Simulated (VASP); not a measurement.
# Si2W (I4/mmm) in VASP: a series of runs, part 2 of 2

VASP 6.6.1.

### 3 Single point, r2SCAN+rVV10

This run uses another cell than the first one, of 13.35 Å³/atom.

File POSCAR:

```
Si2W
1.0
   -1.6026982449      1.6026982449      3.8979946893
    1.6026982449     -1.6026982449      3.8979946893
    1.6026982449      1.6026982449     -3.8979946893
W Si
1 2
Direct
    0.0000000000      0.0000000000      0.0000000000
    0.3347403810      0.3347403810      0.0000000000
    0.6652596190      0.6652596190      0.0000000000
```

File INCAR.step1:

```
  PREC = Accurate
  ENCUT = 550
  ISMEAR = 0
  SIGMA = 0.1
  LREAL = False
  LASPH = True
  NELM = 120
  NBANDS = 18
  GGA = PE
  ALGO = Normal
  EDIFF = 1E-5
  LWAVE = True
  LCHARG = False
  GGA_COMPAT = False
```

File INCAR.step2:

```
  PREC = Accurate
  ENCUT = 550
  EDIFF = 1E-6
  ISMEAR = 0
  SIGMA = 0.1
  LREAL = False
  LASPH = True
  NELM = 120
  ALGO = Normal
  ISIF = 2
  LWAVE = False
  LCHARG = False
  METAGGA = R2SCAN
  LMIXTAU = True
  LUSE_VDW = True
  IVDW_NL = 2
  BPARAM = 11.95
  CPARAM = 0.0093
  NBANDS = 18
  ISTART = 1
  GGA_COMPAT = False
```

File KPOINTS:

```
regular mesh
0
Gamma
  18 18 18
```

Potentials or basis: VASP PAW PBE potentials, release 64 (W_sv, Si).

Command:

```console
$ cat potpaw_PBE.64/W_sv/POTCAR potpaw_PBE.64/Si/POTCAR > POTCAR
$ cp INCAR.step1 INCAR
$ mpirun -np 1 vasp_std > vasp.out
$ cp INCAR.step2 INCAR
$ mpirun -np 1 vasp_std > vasp.out
```

OUTCAR:

```text
PREC = Accurate
   ENCUT = 550
   EDIFF = 1E-6
   ISMEAR = 0
   LREAL = False
   LASPH = True
   NELM = 120
   ISIF = 2
   METAGGA = R2SCAN
   IVDW_NL = 2
   BPARAM = 11.95
   ISTART = 1

 ion  position               nearest neighbor table
   1  0.000  0.000  0.000-   3 2.61   3 2.61   3 2.61   2 2.61   2 2.61   2 2.61   3 2.61   2 2.61
                             2 2.61   3 2.61
   2  0.335  0.335  0.000-   3 2.58   1 2.61   1 2.61   1 2.61   1 2.61   1 2.61   3 2.62   3 2.62
                             3 2.62   3 2.62
   3  0.665  0.665  0.000-   2 2.58   1 2.61   1 2.61   1 2.61   1 2.61   1 2.61   2 2.62   2 2.62
[... 707 lines left out ...]
  --------------------------------------------------------------------------------------
  -------------------------------------------------------------------------------------
  Total        0.1637225      0.1637225      0.0942934      0.0000000      0.0000000     -0.0000000
  in kB        6.5495918      6.5495918      3.7721341      0.0000000      0.0000000     -0.0000000
  external PRESSURE =       5.6237726 kB  Pullay stress =       0.0000000 kB

 VOLUME and BASIS-vectors are now :
 -----------------------------------------------------------------------------
  energy-cutoff  :      550.00
  volume of cell :       40.05
      direct lattice vectors                 reciprocal lattice vectors
    -1.602698245  1.602698245  3.897994689     0.000000000  0.311973886  0.128271083
     1.602698245 -1.602698245  3.897994689     0.311973886  0.000000000  0.128271083
     1.602698245  1.602698245 -3.897994689     0.311973886  0.311973886  0.000000000

 POSITION                                       TOTAL-FORCE (eV/Angst)
 -----------------------------------------------------------------------------------
      0.00000      0.00000      0.00000         0.000000      0.000000      0.000000
      0.00000      0.00000      2.60963         0.000000      0.000000     -0.012208
      0.00000      0.00000      5.18636        -0.000000     -0.000000      0.012208
 -----------------------------------------------------------------------------------
    total drift:                               -0.000000     -0.000000      0.000000

  FREE ENERGIE OF THE ION-ELECTRON SYSTEM (eV)
  ---------------------------------------------------
  free  energy   TOTEN  =       -69.5329026503 eV

  energy  without entropy=      -69.5320727112  energy(sigma->0) =      -69.53248768
```

OUTCAR.step1:

```text
PREC = Accurate
   ENCUT = 550
   ISMEAR = 0
   LREAL = False
   LASPH = True
[... 732 lines left out ...]
      0.00000      0.00000      0.00000         0.000000      0.000000     -0.000000
      0.00000      0.00000      2.60963        -0.000000     -0.000000     -0.096346
      0.00000      0.00000      5.18636         0.000000      0.000000      0.096346
 -----------------------------------------------------------------------------------
    total drift:                                0.000000     -0.000000      0.000000

  FREE ENERGIE OF THE ION-ELECTRON SYSTEM (eV)
  ---------------------------------------------------
  free  energy   TOTEN  =       -24.7980231452 eV

  energy  without entropy=      -24.7971558045  energy(sigma->0) =      -24.79758947
```

OSZICAR.step1:

```text
N       E                     dE             d eps       ncg     rms          rms(c)
DAV:   1     0.135785771786E+03    0.13579E+03   -0.11233E+04 17288   0.129E+03
DAV:   2    -0.209194226664E+02   -0.15671E+03   -0.15286E+03 19692   0.331E+02
DAV:   3    -0.256090241104E+02   -0.46896E+01   -0.46266E+01 21644   0.510E+01
DAV:   4    -0.256512998979E+02   -0.42276E-01   -0.42212E-01 20512   0.504E+00
DAV:   5    -0.256517438431E+02   -0.44395E-03   -0.44392E-03 20656   0.557E-01    0.259E+01
DAV:   6    -0.248989651071E+02    0.75278E+00   -0.33847E+00 18612   0.131E+01    0.906E+00
DAV:   7    -0.248197502606E+02    0.79215E-01   -0.21109E-01 18468   0.262E+00    0.458E+00
DAV:   8    -0.247985001858E+02    0.21250E-01   -0.39851E-02 19638   0.158E+00    0.331E-01
DAV:   9    -0.247981120138E+02    0.38817E-03   -0.99387E-04 19844   0.253E-01    0.194E-01
DAV:  10    -0.247980287026E+02    0.83311E-04   -0.25616E-04 20616   0.138E-01    0.402E-02
DAV:  11    -0.247980231452E+02    0.55574E-05   -0.32887E-05 18462   0.411E-02
   1 F= -.24798023E+02 E0= -.24797589E+02  d E =-.867341E-03
```

It took 36 min on 1 thread of Oxide Virtual Turin-like, shared host; peak memory 0.63 GiB.

Results:

* Free energy: -69.5329 eV
* Pressure: 0.6 GPa
* Largest force: 0.012 eV/Å
* Band gap on the k mesh: zero (bands 11 and 12 overlap by 1.32 eV)

Forces in eV/Å, atoms in the order of the input:
```
W    0.000  0.000  0.000
Si   0.000  0.000 -0.012
Si   0.000  0.000  0.012
```

Stress tensor (GPa, compression positive):
```
0.65 0.00 0.00
0.00 0.65 0.00
0.00 0.00 0.38
```

Caveat: the PAW data sets were made with another functional, which shifts forces and pressure a little; spin-orbit coupling is left out, which moves the levels of the heavy elements.
